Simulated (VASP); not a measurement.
# CaMg2Sb2As (P1) in VASP: a series of runs, part 2 of 2

VASP 6.6.1.

### 3 Single point, PBE

INCAR reads:

```
PREC     = Accurate       # precision mode
ENCUT    = 520            # plane-wave cutoff, eV
EDIFF    = 1E-6           # SCF threshold, eV
ISMEAR   = -1             # smearing method
SIGMA    = 0.05           # smearing width, eV
LREAL    = False          # projectors in reciprocal space
LASPH    = True           # aspherical terms in the spheres
NELM     = 100            # most SCF steps
ALGO     = Normal         # electronic algorithm
ISIF     = 2              # what is computed and relaxed
LWAVE    = False          # write WAVECAR
LCHARG   = True           # write CHGCAR
GGA      = PE             # functional
LELF     = True           # ELF
LVHAR    = True         
NBANDS   = 24             # bands
```

KPOINTS reads:

```
Automatic mesh
0
Gamma
  4 4 2
```

POSCAR reads:

```
CaMg2Sb2As
1.0
    4.8430390000     -0.0979730000     -0.0762260000
   -2.5063670000      4.2866850000      0.0347250000
   -0.1239900000     -0.0063630000      7.9684530000
Ca Mg Sb As
1 2 2 1
Direct
    0.0504654528      0.0370796564      0.0101454057
    0.2639725164      0.5992079488      0.6665953947
    0.7682321240      0.4583695886      0.3495259843
    0.3312150796      0.6552809383      0.2625859210
    0.6382109500      0.3193051659      0.7883425297
    0.0895615976      0.9631540144      0.4572132633
```

Potentials or basis: VASP PAW PBE potentials, release 64 (Ca_sv, Mg, Sb, As).

Launch:

```bash
cat potpaw_PBE.64/Ca_sv/POTCAR potpaw_PBE.64/Mg/POTCAR potpaw_PBE.64/Sb/POTCAR potpaw_PBE.64/As/POTCAR > POTCAR
mpirun -np 1 vasp_std > vasp.out
```

OUTCAR:

```text
PREC = Accurate
   ENCUT = 520
   EDIFF = 1E-6
   ISMEAR = -1
   LREAL = False
   LASPH = True
   NELM = 100
   ISIF = 2
   GGA = PE

 ion  position               nearest neighbor table
   1  0.050  0.037  0.010-   5 3.05   4 3.31   5 3.42   4 3.45
   2  0.264  0.599  0.667-   5 2.79   6 2.86   5 2.94   5 3.20   4 3.24   3 3.25   6 3.28
   3  0.768  0.458  0.350-   6 2.31   4 2.49   4 2.82   6 3.04   2 3.25   4 3.47   5 3.57
   4  0.331  0.655  0.263-   3 2.49   3 2.82   6 2.86   2 3.24   1 3.31   1 3.45   3 3.47
   5  0.638  0.319  0.788-   2 2.79   2 2.94   1 3.05   2 3.20   1 3.42   3 3.57
   6  0.090  0.963  0.457-   3 2.31   4 2.86   2 2.86   3 3.04   2 3.28

  LATTYP: Found a triclinic cell.
 ALAT       =     4.8446295903
 B/A-ratio  =     1.0250025558
 C/A-ratio  =     1.6450009195
 COS(alpha) =     0.0141555019
 COS(beta)  =     0.0312691804
 COS(gamma) =     0.5221318290

  Lattice vectors:

 A1 = (   4.8430390000,  -0.0979730000,  -0.0762260000)
 A2 = (   2.5063670000,  -4.2866850000,  -0.0347250000)
 A3 = (   0.1239900000,   0.0063630000,  -7.9684530000)

Analysis of symmetry for initial positions (statically):
=====================================================================
 Subroutine PRICEL returns:
 Original cell was already a primitive cell.

 Routine SETGRP: Setting up the symmetry group for a
 triclinic supercell.

 Subroutine GETGRP returns: Found  1 space group operations
 (whereof  1 operations were pure point group operations)
 out of a pool of  2 trial point group operations.

The static configuration has the point symmetry C_1 .

Analysis of symmetry for dynamics (positions and initial velocities):
=====================================================================
 Subroutine PRICEL returns:
 Original cell was already a primitive cell.

 Routine SETGRP: Setting up the symmetry group for a
 triclinic supercell.

 Subroutine GETGRP returns: Found  1 space group operations
 (whereof  1 operations were pure point group operations)
 out of a pool of  2 trial point group operations.

The dynamic configuration has the point symmetry C_1 .

 Subroutine INISYM returns: Found  1 space group operations
 (whereof  1 operations are pure point group operations),
 and found     1 'primitive' translations

----------------------------------------------------------------------------------------

                                     Primitive cell

  volume of cell :     163.4328

  direct lattice vectors                    reciprocal lattice vectors
     4.843039000 -0.097973000 -0.076226000     0.209006222  0.122175989  0.003349720
    -2.506367000  4.286685000  0.034725000     0.004779814  0.236073059  0.000262884
    -0.123990000 -0.006363000  7.968453000     0.001978518  0.000139971  0.125525771

  length of vectors
     4.844629590  4.965757712  7.969420131     0.242119379  0.236121589  0.125541441

  position of ions in fractional coordinates (direct lattice)
     0.050465453  0.037079656  0.010145406
     0.263972516  0.599207949  0.666595395
     0.768232124  0.458369589  0.349525984
     0.331215080  0.655280938  0.262585921
     0.638210950  0.319305166  0.788342530
     0.089561598  0.963154014  0.457213263

  ion indices of the primitive-cell ions
[... 32 lines left out ...]
 Found     20 irreducible k-points:

 Following reciprocal coordinates:
            Coordinates               Weight
  0.000000  0.000000  0.000000      1.000000
  0.250000  0.000000  0.000000      2.000000
  0.500000  0.000000  0.000000      1.000000
 -0.000000  0.250000  0.000000      2.000000
  0.250000  0.250000  0.000000      2.000000
  0.500000  0.250000  0.000000      2.000000
[... 12 lines left out ...]
  0.250000  0.500000  0.500000      2.000000
  0.500000  0.500000  0.500000      1.000000
   k-points           NKPTS =     20   k-points in BZ     NKDIM =     20   number of bands    NBANDS=     24
   number of dos      NEDOS =    301   number of ions     NIONS =      6
   total plane-waves  NPLWV =  86400
   dimension x,y,z NGX =    36 NGY =   40 NGZ =   60
   dimension x,y,z NGXF=    72 NGYF=   80 NGZF=  120
   ions per type =               1   2   2   1
   NGX,Y,Z   is equivalent  to a cutoff of  12.35, 13.39, 12.52 a.u.
   NGXF,Y,Z  is equivalent  to a cutoff of  24.71, 26.78, 25.03 a.u.
 SYSTEM =  unknown system
   PREC   = accura    normal or accurate (medium, high low for compatibility)
   ISTART =      0    job   : 0-new  1-cont  2-samecut
   ICHARG =      2    charge: 1-file 2-atom 10-const
   ISPIN  =      1    spin polarized calculation?
   LNONCOLLINEAR =      F non collinear calculations
   LSORBIT =      F    spin-orbit coupling
   LASPH  =      T    aspherical Exc in radial PAW
   ENCUT  =  520.0 eV  38.22 Ry    6.18 a.u.   9.01  9.23 14.82*2*pi/ulx,y,z
   NELM   =    100;   NELMIN=  2; NELMDL= -5     # of ELM steps
   EDIFF  = 0.1E-05   stopping-criterion for ELM
   LREAL  =      F    real-space projection
   EDIFFG = 0.1E-04   stopping-criterion for IOM
   NSW    =      0    number of steps for IOM
   IBRION =     -1    ionic relax: 0-MD 1-quasi-New 2-CG
   NFREE  =      0    steps in history (QN), initial steepest desc. (CG)
   ISIF   =      2    stress and relaxation
   ISYM   =      2    0-nonsym 1-usesym 2-fastsym
   POTIM  = 0.5000    time-step for ionic-motion
   TEBEG  =    0.0;   TEEND  =   0.0 temperature during run
   PSTRESS=    0.0 pullay stress
   NELECT =      29.0000    total number of electrons
   NUPDOWN=      -1.0000    fix difference up-down
   EMIN   =  10.00;   EMAX   =-10.00  energy-range for DOS
   EFERMI =   0.00;   METHOD = LEGACY
   ISMEAR =    -1;   SIGMA  =   0.05  broadening in eV -4-tet -1-fermi 0-gaus
   EFERMI_NEDOS =   21; number of points for ismear=-14 and -15
   IALGO  =     38    algorithm
   IMIX   =      4    mixing-type and parameters
     AMIX     =   0.40;   BMIX     =  1.00
     AMIX_MAG =   1.60;   BMIX_MAG =  1.00
  volume/ion in A,a.u.               =      27.24       183.82
  Fermi-wavevector in a.u.,A,eV,Ry     =   0.919943  1.738441 11.514554  0.846296
  Thomas-Fermi vector in A             =   2.045194
   LORBIT       =      0    0 simple, 1 ext, 2 COOP (PROOUT), +10 PAW based schemes
   GGA     = PE    functional components
   LHFCALC =     F    Hartree Fock is set to
   AEXX    =    0.0000 exact exchange contribution
   IVDW    =     0    specifies the selected vdW correction
   LEPSILON=     F    determine dielectric tensor
   LRPA    =     F    only Hartree local field effects (RPA)
 non-spin polarized calculation
  energy-cutoff  :      520.00
  volume of cell :      163.43
 maximum number of plane-waves:      4424
   NGX = 19   NGY = 19   NGZ = 29

 number of electron      28.9999999 magnetization

 Free energy of the ion-electron system (eV)
  ---------------------------------------------------
  ext. energy  EPLUGINS =         0.00000000
  ---------------------------------------------------
  free energy    TOTEN  =       -18.68034329 eV

  energy without entropy =      -18.64871249  energy(sigma->0) =      -18.66452789

 E-fermi :   4.5380     XC(G=0):  -8.9359

 val. band max:        4.5107946489   @ k =   0.2500   0.5000   0.0000
 cond. band min:       4.5567667619   @ k =  -0.2500   0.2500   0.5000
 fundamental gap:      0.0459721130
 Fermi energy:         4.5380337503

 k-point     1 :       0.0000    0.0000    0.0000
  band No.  band energies     occupation
      1     -37.2605      2.00000
      2     -18.2816      2.00000
      3     -18.2727      2.00000
      4     -18.2380      2.00000
      5      -7.4259      2.00000
      6      -4.6961      2.00000
[... 529 lines left out ...]
     23       8.4158      0.00000
     24       8.6324      0.00000

------------------------ aborting loop because EDIFF is reached ----------------------------------------

  FORCE on cell =-STRESS in cart. coord.  units (eV):
  Direction    XX          YY          ZZ          XY          YZ          ZX
  --------------------------------------------------------------------------------------
  -------------------------------------------------------------------------------------
  Total        4.0364956      4.9367970     -0.4420175      2.1020883      0.4180253     -0.0112714
  in kB       39.5708960     48.3968031     -4.3332217     20.6073599      4.0980195     -0.1104968
  external PRESSURE =      27.8781591 kB  Pullay stress =       0.0000000 kB

 VOLUME and BASIS-vectors are now :
 -----------------------------------------------------------------------------
  energy-cutoff  :      520.00
  volume of cell :      163.43
      direct lattice vectors                 reciprocal lattice vectors
     4.843039000 -0.097973000 -0.076226000     0.209006222  0.122175989  0.003349720
    -2.506367000  4.286685000  0.034725000     0.004779814  0.236073059  0.000262884
    -0.123990000 -0.006363000  7.968453000     0.001978518  0.000139971  0.125525771

 POSITION                                       TOTAL-FORCE (eV/Angst)
 -----------------------------------------------------------------------------------
      0.15021      0.15394      0.07828        -0.470435     -0.411595      0.292354
     -0.30606      2.53851      5.31242         0.310049      0.413419     -0.171160
      2.52840      1.88740      2.74254        -2.134455     -3.548856      0.083586
     -0.07084      2.77486      2.08991         1.208034      1.085817     -0.854487
      2.19284      1.30122      6.24431         0.210926     -0.144616      0.175834
     -2.03696      4.11705      3.66990         0.875882      2.605831      0.473873
 -----------------------------------------------------------------------------------
    total drift:                                0.000604     -0.000428      0.000217

  FREE ENERGIE OF THE ION-ELECTRON SYSTEM (eV)
  ---------------------------------------------------
  free  energy   TOTEN  =       -18.6803432892 eV

  energy  without entropy=      -18.6487124873  energy(sigma->0) =      -18.66452789
```

Run time: 60 s. Hardware: 1 thread of Intel Xeon 6975P-C (Granite Rapids), shared host; peak memory 0.34 GiB.

Results:

```
Free energy            : -18.6803 eV
Pressure               : 2.8 GPa
Largest force          : 4.142 eV/Å
Band gap on the k mesh : zero (an odd number of electrons rules out a gap without spin polarisation)
```

Forces in eV/Å, atoms in the order of the input:
```
Ca  -0.470 -0.412  0.292
Mg   0.310  0.413 -0.171
Mg  -2.134 -3.549  0.084
Sb   1.208  1.086 -0.854
Sb   0.211 -0.145  0.176
As   0.876  2.606  0.474
```

Caveat: the k points lie up to 0.39 Å⁻¹ apart, too coarse for converged energies and pressures of a metal; spin-orbit coupling is left out, which moves the levels of the heavy elements; an odd number of electrons without spin polarisation forces a metal; a magnetic or distorted state may lie lower.

The gap in the log of VASP goes by the Fermi energy; the results here count the filled bands.